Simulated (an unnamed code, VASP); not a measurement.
Two plane-wave programs on Ni

The input INCAR:

```
SYSTEM = Ni
  ALGO = Normal
  EDIFF = 1E-7
  EDIFFG = -0.01
  ENCUT = 600
  GGA = PS
  IBRION = 2
  ISIF = 3
  ISMEAR = -1
  ISPIN = 2
  IVDW = 12
  LASPH = .True.
  LCHARG = .False.
  LMAXMIX = 4
  LORBIT = 11
  LREAL = .False.
  LWAVE = .False.
  MAGMOM = 2 2
  NELM = 150
  NSW = 80
  PREC = Accurate
  SIGMA = 0.15
```

KPOINTS

```
k-points
0
Gamma
  15 15 8
  0 0 0
```

The input POSCAR:

```
Ni
1.0
    2.4480229000      0.0000000000      0.0000000000
   -1.2240114500      2.1200500200      0.0000000000
    0.0000000000      0.0000000000      4.0728075700
Ni
2
Direct
    0.3333333333      0.6666666667      0.2500000000
    0.6666666667      0.3333333333      0.7500000000
```

Input for the unnamed code:

```yaml
crystal:
  lattice:
    - [2.4480229, 0.0, 0.0]
    - [-1.22401145, 2.12005002, 0.0]
    - [0.0, 0.0, 4.07280757]
  atoms:
    - { symbol: Ni, position: [0.3333333333333333, 0.6666666666666666, 0.25] }
    - { symbol: Ni, position: [0.6666666666666666, 0.3333333333333333, 0.75] }
kpoints:
  mp_grid:
    grid: [15, 15, 8]
hamiltonian:
  xc: pbesol
  dispersion: d3bj
magnetization:
  spin_polarized: true
  per_species:
    Ni: 2.0
scf:
  convergence:
    dr2_threshold: 1.0e-09
  occupations:
    method: fermi_dirac
    width: 0.15
relax:
  cell: {}
```

Alike in both runs: task relaxation of cell and atoms; functional PBEsol; dispersion D3(BJ); k mesh 15 × 15 × 8; occupations fermi-dirac, width 0.15 eV; collinear spin.

|  | VASP | unnamed code |
| --- | --- | --- |
| version | VASP 6.6.1 | unnamed code |
| potentials or method | VASP PAW PBE potentials, release 64 (Ni), cutoff 600 eV | plane waves, PAW |
| valence electrons in the cell | 20 | 36 |

```tsv
	VASP	unnamed code	unnamed code less VASP
net moment per atom (μB)	0.56	0.58	+0.015
size of the moment on the site where the two differ most (μB)	0.56	0.61	+0.041
relaxed volume (Å³/atom)	10.14	10.14	+0.008
relaxed length of the cell vector where the two differ most in proportion (Å)	3.973	3.975	+0.0019
```

VASP's potentials were made for PBE, not for PBEsol. Site moments also hang on the region over which each program counts them. VASP's potentials hold 20 valence electrons a cell and the unnamed code's 36, so a difference there can come from the potentials and not from the codes. The unnamed code's warnings: stress scf threshold loose.

Cost of the runs:

- unnamed code: 59 s of wall time on 1 thread of an Arm Neoverse V1.

Each time is that of a single run on a shared host, so it is rough. The unnamed code's time covers its whole relaxation, of 6 steps. The unnamed code was a development build.
